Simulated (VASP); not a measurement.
Write the native input for VASP 6.6.1 that does the following.

| Item | Value |
| --- | --- |
| Task | single point |
| Functional | LDA |
| Potentials or basis | VASP PAW LDA potentials, release 64 (Pb_d) |
| Cutoff | 500 eV |
| k mesh | 14 × 14 × 14 |
| Occupations | gaussian, width 0.1 eV |
| Spin | no spin polarisation |
| Dipole correction | no |
| Further INCAR settings | ALGO = Normal; EDIFF = 1e-06; NBANDS = 13 |

The structure of Pb lies in POSCAR:

```
Pb
1.0
    0.0000000000      2.3652470841      2.3652470841
    2.3652470841      0.0000000000      2.3652470841
    2.3652470841      2.3652470841      0.0000000000
Pb
1
Direct
    0.0000000000      0.0000000000      0.0000000000
```

The input as run:

INCAR

```
PREC     = Accurate       # precision mode
ENCUT    = 500            # plane-wave cutoff, eV
EDIFF    = 1E-6           # SCF threshold, eV
ISMEAR   = 0              # smearing method
SIGMA    = 0.1            # smearing width, eV
LREAL    = F              # projectors in reciprocal space
LASPH    = T              # aspherical terms in the spheres
NELM     = 120            # most SCF steps
ALGO     = Normal         # electronic algorithm
ISIF     = 2              # what is computed and relaxed
LWAVE    = F              # write WAVECAR
LCHARG   = F              # write CHGCAR
NBANDS   = 13             # bands
GGA_COMPAT= F
```

KPOINTS

```
regular mesh
0
Gamma
  14 14 14
```

Potentials or basis: VASP PAW LDA potentials, release 64 (Pb_d).

The run is started by

```bash
$ cat potpaw_LDA.64/Pb_d/POTCAR > POTCAR
$ mpirun -np 1 vasp_std > vasp.out
```

Results of the run:

```json
{
 "Pressure": "6.5 GPa",
 "Band gap on the k mesh": "zero (bands 7 and 8 overlap by 10.29 eV)"
}
```

Caveat: the cell stands under pressure; spin-orbit coupling is left out, which moves the levels of the heavy elements.

Run time: 20 s on 1 thread of Intel(R) Xeon(R) Processor (Emerald Rapids), on a shared host, peak memory 0.15 GiB.
